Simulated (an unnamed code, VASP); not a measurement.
## CsCl in VASP and in the unnamed code

```xyz
2
Lattice="0.0000 3.5350 3.5350 3.5350 0.0000 3.5350 3.5350 3.5350 0.0000" Properties=species:S:1:pos:R:3 pbc="T T T"
Cs    0.0000    0.0000    0.0000
Cl    3.5350    3.5350    3.5350
```

Alike in both runs: functional PBE; k mesh 5 × 5 × 5; no spin polarisation.

The unnamed code relaxed the structure, and its values are those at the end. VASP's run is a single point on that final structure, the one shown.

```csv
,VASP,unnamed code
version,VASP 6.6.1,unnamed code
potentials or method,"VASP PAW PBE potentials, release 64 (Cs_sv, Cl), cutoff 500 eV",PAW plane waves
occupations,"fermi-dirac, width 0.1 eV",fermi-dirac
valence electrons in the cell,16,16
```

|  | VASP | unnamed code | unnamed code less VASP |
| --- | --- | --- | --- |
| gap on the k mesh at the Fermi level (eV) | 4.85 | 4.85 | +0.009 |
| pressure (GPa) | 0.0 | 0.0 | 0.00 |

Spin-orbit coupling is off throughout.

Time and hardware:

- unnamed code: 6.7 s of wall time on 1 thread of an Intel Xeon Platinum 8259CL (Skylake/Cascade Lake), started by `dft run input.yaml --threads 1 --pin off --max-ram 2560MiB --backend cpu --events-out ev --progress --plain --runs-dir out`.

Each time is that of a single run on a host shared with other jobs, which can slow it. The unnamed code's time covers its whole relaxation, of 6 steps. The unnamed code was a development build.
